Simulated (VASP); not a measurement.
Crystal: I.

```
I
1.0
     3.63503   -2.39502    0.00000
     3.63503    2.39502    0.00000
     0.00000    0.00000    9.79344
I
4
Direct
  0.64930 0.35070 0.38440
  0.14930 0.85070 0.11560
  0.35070 0.64930 0.61560
  0.85070 0.14930 0.88440
```

Base run:

* Program: VASP 6.6.1
* Functional: revPBE
* Potentials or basis: VASP PAW PBE potentials, release 64 (I)
* Cutoff: 520 eV
* k mesh: 7 × 7 × 3
* Occupations: fermi-dirac, width 0.05 eV
* Spin: no spin polarisation

Its results: band gap on the k mesh 1.37 eV (least direct gap 1.45 eV); pressure 2.8 GPa; largest force 0.826 eV/Å.

Problem. After a change of settings the same cell gave: band gap on the k mesh 1.51 eV (least direct gap 1.66 eV); pressure 1.2 GPa; largest force 0.621 eV/Å. Which change was it?
A. functional from revPBE to r2SCAN; k mesh from 7 × 7 × 3 to 4 × 4 × 2
B. functional from revPBE to PBE0; k mesh from 7 × 7 × 3 to 6 × 6 × 2
C. functional from revPBE to PBE; occupations from fermi-dirac, width 0.05 eV to gaussian, width 0.014 eV

Solution. A.

Caveats: the PAW data sets were made with another functional, which shifts forces and pressure a little; spin-orbit coupling is left out, which moves the levels of the heavy elements; this functional lacks dispersion, which holds the molecules together, so the pressure and a relaxed volume are unreliable (at least some runs).

Wall times with 4 atoms in the input: PBE single point (2 runs), 35 to 36 s each on one MPI rank; revPBE single point, 37 s on one MPI rank; r2SCAN single point, 3 min on one MPI rank; PBE0 single point, 35 min on 4 MPI ranks. They ran on Intel Xeon 6975P-C (Granite Rapids) or Intel Xeon Platinum 8259CL (Skylake/Cascade Lake). Each time covers all that its run computed. The hosts were shared, so the times are rough.
